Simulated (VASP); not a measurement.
# TiSi (Pm) in VASP: single point with PBEsol

Aim: the single point of TiSi with PBEsol.

All numbers are computed with VASP 6.6.1; they aren't measurements. Logs are shortened: lines on timing, memory, paths and dates and some standing lists are left out, and cuts for length are marked.

### Step 1. The cell of the first run

The structure is monoclinic, space group Pm (No. 6). The conventional cell has a = 4.964 Å, b = 3.622 Å, c = 6.452 Å, α = 90.00°, β = 90.00°, γ = 90.00°. Within 3.7 Å of Ti (site symmetry m) lie 7 Si at 2.55 to 2.75 Å and 10 Ti at 3.19 to 3.62 Å. Ti (site symmetry m) has 7 Si at 2.54 to 2.74 Å and 10 Ti at 3.19 to 3.62 Å within 3.7 Å. Ti (site symmetry m) has 7 Si at 2.54 to 2.74 Å and 10 Ti at 3.18 to 3.62 Å within 3.7 Å. Ti (site symmetry m) has 7 Si at 2.54 to 2.74 Å and 10 Ti at 3.18 to 3.62 Å within 3.7 Å. Within 3.2 Å of Si (site symmetry m) lie 2 Si at 2.39 Å and 7 Ti at 2.56 to 2.74 Å. Si (site symmetry m) has 2 Si at 2.39 Å and 7 Ti at 2.54 to 2.74 Å within 3.2 Å. Within 3.2 Å of Si (site symmetry m) lie 2 Si at 2.39 Å and 7 Ti at 2.54 to 2.74 Å. Si (site symmetry m) has 2 Si at 2.39 Å and 7 Ti at 2.54 to 2.75 Å within 3.2 Å.

### Step 2. Single point, PBEsol (atom 1 (Ti) moved -0.020 Å along Cartesian [0 0 1])

File INCAR:

```
SYSTEM = TiSi
ALGO = Normal
EDIFF = 1E-6
ENCUT = 500
GGA = PS
GGA_COMPAT = .FALSE.
ISIF = 2
ISMEAR = 0
LASPH = .TRUE.
LCHARG = .FALSE.
LREAL = .FALSE.
LWAVE = .FALSE.
NBANDS = 42
NELM = 120
PREC = Accurate
SIGMA = 0.15
```

File KPOINTS:

```
k-points
0
G
  6 12 8
  0 0 0
```

File POSCAR:

```
TiSi
1.0
    6.4518128620      0.0000000000      0.0000000000
    0.0000000000      3.6224438893      0.0000000000
    0.0000000000      0.0000000000      4.9637974124
Ti Si
4 4
Direct
    0.6761122807      0.2500000000      0.3665574473
    0.3238877193      0.7500000000      0.6294133794
    0.8238877193      0.7500000000      0.8705866206
    0.1761122807      0.2500000000      0.1294133794
    0.5441211300      0.2500000000      0.8536272412
    0.4558788700      0.7500000000      0.1463727588
    0.9558788700      0.7500000000      0.3536272412
    0.0441211300      0.2500000000      0.6463727588
```

Potentials or basis: VASP PAW PBE potentials, release 64 (Ti_sv, Si).

The run is started by

```
$ cat potpaw_PBE.64/Ti_sv/POTCAR potpaw_PBE.64/Si/POTCAR > POTCAR
$ mpirun -np 1 vasp_std > vasp.out
```

OUTCAR:

```text
SYSTEM = TiSi
   EDIFF = 1E-6
   ENCUT = 500
   GGA = PS
   ISIF = 2
   ISMEAR = 0
   LASPH = .TRUE.
   LREAL = .FALSE.
   NELM = 120
   PREC = Accurate

 ion  position               nearest neighbor table
   1  0.676  0.250  0.367-   6 2.55   6 2.55   7 2.56   7 2.56   5 2.56   5 2.68   8 2.75
   2  0.324  0.750  0.629-   6 2.54   5 2.56   5 2.56   8 2.56   8 2.56   6 2.70   7 2.74
   3  0.824  0.750  0.871-   7 2.54   8 2.56   8 2.56   5 2.56   5 2.56   7 2.70   6 2.74
   4  0.176  0.250  0.129-   8 2.54   7 2.56   7 2.56   6 2.56   6 2.56   8 2.70   5 2.74
   5  0.544  0.250  0.854-   6 2.39   6 2.39   2 2.56   2 2.56   3 2.56   3 2.56   1 2.56   1 2.68
                             4 2.74
   6  0.456  0.750  0.146-   5 2.39   5 2.39   2 2.54   1 2.55   1 2.55   4 2.56   4 2.56   2 2.70
                             3 2.74
   7  0.956  0.750  0.354-   8 2.39   8 2.39   3 2.54   4 2.56   4 2.56   1 2.56   1 2.56   3 2.70
                             2 2.74
   8  0.044  0.250  0.646-   7 2.39   7 2.39   4 2.54   3 2.56   3 2.56   2 2.56   2 2.56   4 2.70
                             1 2.75

  LATTYP: Found a simple orthorhombic cell.
 ALAT       =     3.6224438893
 B/A-ratio  =     1.3702896619
 C/A-ratio  =     1.7810663351

  Lattice vectors:

 A1 = (   0.0000000000,   3.6224438893,   0.0000000000)
 A2 = (   0.0000000000,   0.0000000000,   4.9637974124)
 A3 = (   6.4518128620,   0.0000000000,   0.0000000000)

Analysis of symmetry for initial positions (statically):
=====================================================================
 Subroutine PRICEL returns:
 Original cell was already a primitive cell.

 Routine SETGRP: Setting up the symmetry group for a
 simple orthorhombic supercell.

 Subroutine GETGRP returns: Found  2 space group operations
 (whereof  1 operations were pure point group operations)
 out of a pool of  8 trial point group operations.

The static configuration has the point symmetry C_1 .
 The point group associated with its full space group is C_1h.

Analysis of symmetry for dynamics (positions and initial velocities):
=====================================================================
 Subroutine PRICEL returns:
 Original cell was already a primitive cell.

 Routine SETGRP: Setting up the symmetry group for a
 simple orthorhombic supercell.

 Subroutine GETGRP returns: Found  2 space group operations
 (whereof  1 operations were pure point group operations)
 out of a pool of  8 trial point group operations.

The dynamic configuration has the point symmetry C_1 .
 The point group associated with its full space group is C_1h.

 Subroutine INISYM returns: Found  2 space group operations
 (whereof  1 operations are pure point group operations),
 and found     1 'primitive' translations

----------------------------------------------------------------------------------------

                                     Primitive cell

  volume of cell :     116.0105

  direct lattice vectors                    reciprocal lattice vectors
     6.451812862  0.000000000  0.000000000     0.154995196  0.000000000  0.000000000
     0.000000000  3.622443889  0.000000000     0.000000000  0.276056726  0.000000000
     0.000000000  0.000000000  4.963797412     0.000000000  0.000000000  0.201458665

  length of vectors
     6.451812862  3.622443889  4.963797412     0.154995196  0.276056726  0.201458665

  position of ions in fractional coordinates (direct lattice)
     0.676112281  0.250000000  0.366557447
     0.323887719  0.750000000  0.629413379
     0.823887719  0.750000000  0.870586621
     0.176112281  0.250000000  0.129413379
     0.544121130  0.250000000  0.853627241
     0.455878870  0.750000000  0.146372759
     0.955878870  0.750000000  0.353627241
     0.044121130  0.250000000  0.646372759

  ion indices of the primitive-cell ions
   primitive index   ion index
                 1           1
                 2           2
                 3           3
                 4           4
                 5           5
                 6           6
                 7           7
                 8           8

----------------------------------------------------------------------------------------

 KPOINTS: k-points

Automatic generation of k-mesh.
 Grid dimensions read from file:
 generate k-points for:    6   12    8

 Generating k-lattice:

  Cartesian coordinates                     Fractional coordinates (reciprocal lattice)
     0.025832533  0.000000000  0.000000000     0.166666667  0.000000000  0.000000000
     0.000000000  0.023004727  0.000000000     0.000000000  0.083333333  0.000000000
     0.000000000  0.000000000  0.025182333     0.000000000  0.000000000  0.125000000

  Length of vectors
     0.025832533  0.023004727  0.025182333

  Shift w.r.t. Gamma in fractional coordinates (k-lattice)
     0.000000000  0.000000000  0.000000000

 Subroutine IBZKPT returns following result:
 ===========================================

 Found    182 irreducible k-points:

 Following reciprocal coordinates:
            Coordinates               Weight
  0.000000  0.000000  0.000000      1.000000
  0.166667  0.000000  0.000000      2.000000
  0.333333  0.000000  0.000000      2.000000
  0.500000  0.000000  0.000000      1.000000
  0.000000  0.083333  0.000000      2.000000
  0.166667  0.083333  0.000000      4.000000
[... 16 lines left out ...]
  0.333333  0.416667  0.000000      4.000000
  0.500000  0.416667  0.000000      2.000000
 [... further k-points ...]
   k-points           NKPTS =    182   k-points in BZ     NKDIM =    182   number of bands    NBANDS=     42
   number of dos      NEDOS =    301   number of ions     NIONS =      8
   total plane-waves  NPLWV =  48384
   dimension x,y,z NGX =    48 NGY =   28 NGZ =   36
   dimension x,y,z NGXF=    96 NGYF=   56 NGZF=   72
   ions per type =               4   4
   NGX,Y,Z   is equivalent  to a cutoff of  12.37, 12.85, 12.06 a.u.
   NGXF,Y,Z  is equivalent  to a cutoff of  24.74, 25.70, 24.11 a.u.
 SYSTEM =  TiSi
   PREC   = accura    normal or accurate (medium, high low for compatibility)
   ISTART =      0    job   : 0-new  1-cont  2-samecut
   ICHARG =      2    charge: 1-file 2-atom 10-const
   ISPIN  =      1    spin polarized calculation?
   LNONCOLLINEAR =      F non collinear calculations
   LSORBIT =      F    spin-orbit coupling
   LASPH  =      T    aspherical Exc in radial PAW
   ENCUT  =  500.0 eV  36.75 Ry    6.06 a.u.  11.76  6.60  9.05*2*pi/ulx,y,z
   NELM   =    120;   NELMIN=  2; NELMDL= -5     # of ELM steps
   EDIFF  = 0.1E-05   stopping-criterion for ELM
   LREAL  =      F    real-space projection
   EDIFFG = 0.1E-04   stopping-criterion for IOM
   NSW    =      0    number of steps for IOM
   IBRION =     -1    ionic relax: 0-MD 1-quasi-New 2-CG
   NFREE  =      0    steps in history (QN), initial steepest desc. (CG)
   ISIF   =      2    stress and relaxation
   ISYM   =      2    0-nonsym 1-usesym 2-fastsym
   POTIM  = 0.5000    time-step for ionic-motion
   TEBEG  =    0.0;   TEEND  =   0.0 temperature during run
   PSTRESS=    0.0 pullay stress
   NELECT =      64.0000    total number of electrons
   NUPDOWN=      -1.0000    fix difference up-down
   EMIN   =  10.00;   EMAX   =-10.00  energy-range for DOS
   EFERMI =   0.00;   METHOD = LEGACY
   ISMEAR =     0;   SIGMA  =   0.15  broadening in eV -4-tet -1-fermi 0-gaus
   EFERMI_NEDOS =   21; number of points for ismear=-14 and -15
   IALGO  =     38    algorithm
   IMIX   =      4    mixing-type and parameters
     AMIX     =   0.40;   BMIX     =  1.00
     AMIX_MAG =   1.60;   BMIX_MAG =  1.00
  volume/ion in A,a.u.               =      14.50        97.86
  Fermi-wavevector in a.u.,A,eV,Ry     =   1.342669  2.537277 24.528043  1.802760
  Thomas-Fermi vector in A             =   2.470805
   LORBIT       =      0    0 simple, 1 ext, 2 COOP (PROOUT), +10 PAW based schemes
   GGA     = PS    functional components
   LHFCALC =     F    Hartree Fock is set to
   AEXX    =    0.0000 exact exchange contribution
   IVDW    =     0    specifies the selected vdW correction
   LEPSILON=     F    determine dielectric tensor
   LRPA    =     F    only Hartree local field effects (RPA)
 non-spin polarized calculation
 Gauss-broadening in eV      SIGMA  =   0.15
  energy-cutoff  :      500.00
  volume of cell :      116.01
 maximum number of plane-waves:      2986
   NGX = 23   NGY = 13   NGZ = 19

 number of electron      64.0000008 magnetization

 Free energy of the ion-electron system (eV)
  ---------------------------------------------------
  ext. energy  EPLUGINS =         0.00000000
  ---------------------------------------------------
  free energy    TOTEN  =       -63.16357416 eV

  energy without entropy =      -63.13847227  energy(sigma->0) =      -63.15102322

 E-fermi :   9.8790     XC(G=0): -11.8335

 val. band max:        9.8742751718   @ k =   0.0000   0.5000   0.5000
 cond. band min:       9.8808859131   @ k =  -0.3333  -0.1667   0.3750
 fundamental gap:      0.0066107413
 Fermi energy:         9.8789653427

 k-point     1 :       0.0000    0.0000    0.0000
  band No.  band energies     occupation
      1     -46.6057      2.00000
      2     -46.5851      2.00000
      3     -46.5736      2.00000
      4     -46.5648      2.00000
      5     -23.0930      2.00000
      6     -23.0895      2.00000
[... 34 lines left out ...]
     41      12.2571      0.00000
     42      12.3803      0.00000

 k-point     2 :       0.1667    0.0000    0.0000
  band No.  band energies     occupation
      1     -46.6046      2.00000
      2     -46.5874      2.00000
      3     -46.5721      2.00000
      4     -46.5650      2.00000
      5     -23.0917      2.00000
      6     -23.0908      2.00000
[... 34 lines left out ...]
     41      12.2075      0.00000
     42      12.2643      0.00000

 k-point     3 :       0.3333    0.0000    0.0000
  band No.  band energies     occupation
      1     -46.6017      2.00000
      2     -46.5921      2.00000
      3     -46.5695      2.00000
      4     -46.5658      2.00000
      5     -23.0940      2.00000
      6     -23.0925      2.00000
[... 34 lines left out ...]
     41      12.2174      0.00000
     42      12.5494      0.00000

 k-point     4 :       0.5000    0.0000    0.0000
  band No.  band energies     occupation
      1     -46.5974      2.00000
      2     -46.5972      2.00000
      3     -46.5674      2.00000
      4     -46.5672      2.00000
      5     -23.0954      2.00000
      6     -23.0943      2.00000
[... 844 lines left out ...]
     41      12.7545      0.00000
     42      13.1625      0.00000

 k-point    23 :       0.3333    0.4167    0.0000
  band No.  band energies     occupation
      1     -46.5857      2.00000
      2     -46.5812      2.00000
      3     -46.5764      2.00000
      4     -46.5753      2.00000
      5     -23.0709      2.00000
      6     -23.0593      2.00000
[... 34 lines left out ...]
     41      12.8000      0.00000
     42      13.0922      0.00000

 k-point    24 :       0.5000    0.4167    0.0000
  band No.  band energies     occupation
      1     -46.5835      2.00000
      2     -46.5835      2.00000
      3     -46.5758      2.00000
      4     -46.5757      2.00000
      5     -23.0575      2.00000
      6     -23.0564      2.00000
[... 34 lines left out ...]
     41      12.8677      0.00000
     42      12.8941      0.00000

 [... further k-points ...]

------------------------ aborting loop because EDIFF is reached ----------------------------------------

  FORCE on cell =-STRESS in cart. coord.  units (eV):
  Direction    XX          YY          ZZ          XY          YZ          ZX
  --------------------------------------------------------------------------------------
  -------------------------------------------------------------------------------------
  Total        0.1027448      0.0938926      0.0688400      0.0000000      0.0000000      0.1155967
  in kB        1.4189685      1.2967144      0.9507226      0.0000000      0.0000000      1.5964612
  external PRESSURE =       1.2221352 kB  Pullay stress =       0.0000000 kB

 VOLUME and BASIS-vectors are now :
 -----------------------------------------------------------------------------
  energy-cutoff  :      500.00
  volume of cell :      116.01
      direct lattice vectors                 reciprocal lattice vectors
     6.451812862  0.000000000  0.000000000     0.154995196  0.000000000  0.000000000
     0.000000000  3.622443889  0.000000000     0.000000000  0.276056726  0.000000000
     0.000000000  0.000000000  4.963797412     0.000000000  0.000000000  0.201458665

 POSITION                                       TOTAL-FORCE (eV/Angst)
 -----------------------------------------------------------------------------------
      4.36215      0.90561      1.81952         0.036283      0.000000      0.246637
      2.08966      2.71683      3.12428        -0.008753      0.000000     -0.028409
      5.31557      2.71683      4.32142         0.000803      0.000000     -0.017412
      1.13624      0.90561      0.64238         0.008140      0.000000     -0.023703
      3.51057      0.90561      4.23723         0.011754      0.000000     -0.122875
      2.94125      2.71683      0.72656        -0.043459      0.000000     -0.032742
      6.16715      2.71683      1.75533         0.008243      0.000000     -0.011036
      0.28466      0.90561      3.20846        -0.013010      0.000000     -0.010461
 -----------------------------------------------------------------------------------
    total drift:                               -0.000067      0.000000      0.000058

  FREE ENERGIE OF THE ION-ELECTRON SYSTEM (eV)
  ---------------------------------------------------
  free  energy   TOTEN  =       -63.1635741616 eV

  energy  without entropy=      -63.1384722742  energy(sigma->0) =      -63.15102322
```

It took 23 min on 1 thread of Intel Xeon 8259CL, shared host; peak memory 0.67 GiB.

What came out:

```yaml
Free_energy: -63.1636 eV
Pressure: 0.1 GPa
Largest_force: 0.249 eV/Å
Band_gap_on_the_k_mesh: zero (bands 32 and 33 overlap by 0.36 eV)
```

Forces in eV/Å, atoms in the order of the input:
```
Ti   0.036  0.000  0.247
Ti  -0.009  0.000 -0.028
Ti   0.001  0.000 -0.017
Ti   0.008  0.000 -0.024
Si   0.012  0.000 -0.123
Si  -0.043  0.000 -0.033
Si   0.008  0.000 -0.011
Si  -0.013  0.000 -0.010
```

Levels at points of the mesh, in eV from the Fermi level:
```
           k point  band 30  band 31  band 32  band 33  band 34  band 35
(0.00, 0.00, 0.00)    -0.51    -0.35    -0.22     0.32     0.59     0.65
(0.50, 0.00, 0.00)    -0.74    -0.48    -0.46     0.40     0.41     0.62
(0.00, 0.50, 0.00)    -1.64    -1.63    -1.62     1.48     1.48     1.80
(0.50, 0.50, 0.00)    -1.71    -1.71    -1.70     1.72     1.72     1.72
(0.00, 0.00, 0.50)    -0.86    -0.27    -0.26     0.43     0.45     0.74
(0.50, 0.00, 0.50)    -0.93    -0.68    -0.67     0.40     0.43     0.72
(0.00, 0.50, 0.50)    -0.50    -0.46    -0.44    -0.03     0.00     0.74
(0.50, 0.50, 0.50)    -1.36    -1.36    -1.35     1.29     1.31     1.31
```

Caveat: the cell differs from its parent crystal (atom 1 (Ti) moved -0.020 Å along Cartesian [0 0 1]); the PAW data sets were made with another functional, which shifts forces and pressure a little.
